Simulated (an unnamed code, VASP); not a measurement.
WSe2 in VASP and in the unnamed code

```
W Se
1.0
     3.29000    0.00000    0.00000
    -1.64500    2.84922    0.00000
     0.00000    0.00000   12.97000
W Se
2 4
Cartesian
  0.0000 1.8995 3.2425
  1.6450 0.9497 9.7275
  0.3182 1.5813 8.0544
  1.6450 0.9497 1.5694
  0.0000 1.8995 11.4006
  1.6450 0.9497 4.9156
```

Alike in both runs: task single point; functional PBE; k mesh 12 × 12 × 2; occupations gaussian, width 0.05 eV; no spin polarisation.

```csv
,VASP,unnamed code
version,VASP 6.6.1,unnamed code
potentials or method,"VASP PAW PBE potentials, release 64 (W_sv, Se)","scalar-relativistic, plane waves, PAW"
plane-wave cutoff (eV),520,420
valence electrons in the cell,52,92
```

```tsv
	VASP	unnamed code	unnamed code less VASP
gap on the k mesh at the Fermi level (eV)	0.91	0.92	+0.004
least direct gap on the mesh (eV)	1.38	1.38	+0.005
pressure (GPa)	7.2	6.8	-0.33
traceless stress, the component that is largest in VASP (GPa)	8.64	8.60	-0.044
rms of the force components (eV/Å)	1.827	1.815	-0.0125
```

Atom by atom the forces differ by 0.025 eV/Å (rms over components). VASP's potentials hold 52 valence electrons a cell and the unnamed code's 92, so a difference there can come from the potentials and not from the codes.

Neither program's run includes spin-orbit coupling.

Run times:

|  | VASP | unnamed code |
| --- | --- | --- |
| wall time | not given | 73 s |
| run on | 1 core | 2 threads |
| processor | Intel Xeon Platinum 8259CL (Skylake/Cascade Lake) | Arm Neoverse V1 |
| launch command | `mpirun -np 1 vasp_std > vasp.out` | `dft run input.yaml --threads 2 --pin off --max-ram 5120MiB --backend cpu --events-out ev --progress --plain --runs-dir out` |

Each time is that of a single run on a host shared with other jobs, which can slow it. A time includes anything else that the run computed. The unnamed code was a development build.
